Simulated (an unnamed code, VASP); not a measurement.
## Two plane-wave programs on La2O3

```
La O
1.0
     3.89534    0.00000    0.00000
    -1.94767    3.37347    0.00000
     0.00000    0.00000    6.06434
La O
2 3
Direct
  0.33333 0.66667 0.24616
  0.66667 0.33333 0.75384
  0.00000 0.00000 0.00000
  0.33333 0.66667 0.64611
  0.66667 0.33333 0.35389
```

Alike in both runs: task single point; functional r2SCAN; k mesh 6 × 6 × 4; no spin polarisation.

|  | VASP | unnamed code |
| --- | --- | --- |
| version | VASP 6.6.1 | unnamed code |
| potentials or method | VASP PAW PBE potentials, release 64 (La, O) | plane waves, PAW |
| plane-wave cutoff (eV) | 520 | 500 |
| occupations | gaussian, width 0.01 eV | fixed |
| valence electrons in the cell | 40 | 40 |

VASP gave:

```
gap on the k mesh at the Fermi level (eV)                     : 4.25
pressure (GPa)                                                : 4.0
traceless stress, the component that is largest in VASP (GPa) : -0.66
rms of the force components (eV/Å)                            : 0.082
```

Task: Which values does the unnamed code return?

Result: gap on the k mesh at the Fermi level (eV): 4.23; pressure (GPa): 4.5; traceless stress, the component that is largest in VASP (GPa): -0.75; rms of the force components (eV/Å): 0.092.

VASP's potentials were made for PBE, not for r2SCAN. Atom by atom the forces differ by 0.010 eV/Å (rms over components).

Neither program's run includes spin-orbit coupling.

Time and hardware:

|  | VASP | unnamed code |
| --- | --- | --- |
| wall time | not given | 4.3 s |
| run on | 1 core | 2 threads |
| processor | Intel Xeon Platinum 8488C (Sapphire Rapids) | Arm Neoverse V2 |
| launch command | `mpirun -np 1 vasp_std > vasp.out` | `dft run input.yaml --threads 2 --pin off --max-ram 3686MiB --backend cpu --events-out ev --progress --plain --runs-dir out` |

Each run was timed once on a shared host, so it is rough. A time includes anything else that the run computed. The unnamed code was a development build.
